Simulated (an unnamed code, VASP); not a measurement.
## One calculation of BP, two programs

File POSCAR:

```
BP
1.0
   -0.0352077424      2.2784742399      2.2784742399
    2.2784742399     -0.0352077424      2.2784742399
    2.2784742399      2.2784742399     -0.0352077424
B P
1 1
Direct
   -0.0005382679     -0.0005382679     -0.0005382679
    0.2505382679      0.2505382679      0.2505382679
```

Contents of INCAR.step1:

```
SYSTEM = BP
PREC = Accurate ; ENCUT = 520
ISMEAR = 0 ; SIGMA = 0.01
LREAL = .False. ; LASPH = .True.
NELM = 60 ; NBANDS = 11
GGA = PE ; ALGO = Normal
EDIFF = 1E-4 ; LWAVE = .True.
LCHARG = .False.
```

Contents of INCAR.step2:

```
SYSTEM = BP
PREC = Accurate ; ENCUT = 520
EDIFF = 1E-6 ; ISMEAR = 0
SIGMA = 0.01 ; LREAL = .False.
LASPH = .True. ; NELM = 60
ALGO = Normal ; ISIF = 2
LWAVE = .False. ; LCHARG = .False.
METAGGA = R2SCAN ; LMIXTAU = .True.
NBANDS = 11 ; ISTART = 1
```

KPOINTS

```
regular mesh
0
Gamma
  10 10 10
  0 0 0
```

Input for the unnamed code:

```yaml
crystal:
  lattice:
    - [-0.0352077424, 2.2784742399, 2.2784742399]
    - [2.2784742399, -0.0352077424, 2.2784742399]
    - [2.2784742399, 2.2784742399, -0.0352077424]
  atoms:
    - { symbol: B, position: [-0.0005382679, -0.0005382679, -0.0005382679] }
    - { symbol: P, position: [0.2505382679, 0.2505382679, 0.2505382679] }
kpoints:
  mp_grid: { grid: [10, 10, 10] }
  band_path:
    path:
      - [0.0, 0.0, 0.0]
      - [-0.5, -0.5, 0.0]
      - [-0.375, -0.375, 0.25]
      - [-0.375, 0.0, 0.375]
      - [0.0, 0.0, 0.5]
      - [-0.5, -0.25, 0.25]
      - [0.001302, 0.416667, 0.416667]
    npoints: 1
hamiltonian:
  xc: r2scan
scf:
  occupations: { method: fixed }
  n_extra_bands: 4
output:
  forces: true
  stress: true
  eigenvalues: true
  write_density: true
  write_potential: true
  elf: true
  volumetric_format: npy
```

Change from the starting cell: epitaxial_111 strain +2.0%.

Alike in both runs: task single point; functional r2SCAN; k mesh 10 × 10 × 10; no spin polarisation.

```csv
,VASP,unnamed code
version,VASP 6.6.1,unnamed code
potentials or method,"VASP PAW PBE potentials, release 64 (B, P)","plane waves, PAW"
plane-wave cutoff (eV),520,500
occupations,"gaussian, width 0.01 eV",fixed
valence electrons in the cell,8,8
```

|  | VASP | unnamed code | unnamed code less VASP |
| --- | --- | --- | --- |
| gap on the k mesh at the Fermi level (eV) | 1.37 | 1.34 | -0.028 |
| pressure (GPa) | -6.2 | -5.7 | +0.47 |
| traceless stress, the component that is largest in VASP (GPa) | 2.83 | 2.83 | -0.005 |

VASP's potentials were made for PBE, not for r2SCAN.

Time and hardware:

- unnamed code: 3 s of wall time on 2 threads of an AMD EPYC 7R13 (Zen 3), started by `dft run input.yaml --threads 2 --pin off --max-ram 29491MiB --backend cpu --events-out ev --progress --plain --runs-dir out`.

Each time is that of a single run on a host shared with other jobs, which can slow it. A time includes anything else that the run computed. The unnamed code was a development build. These times show the scale of the cost.
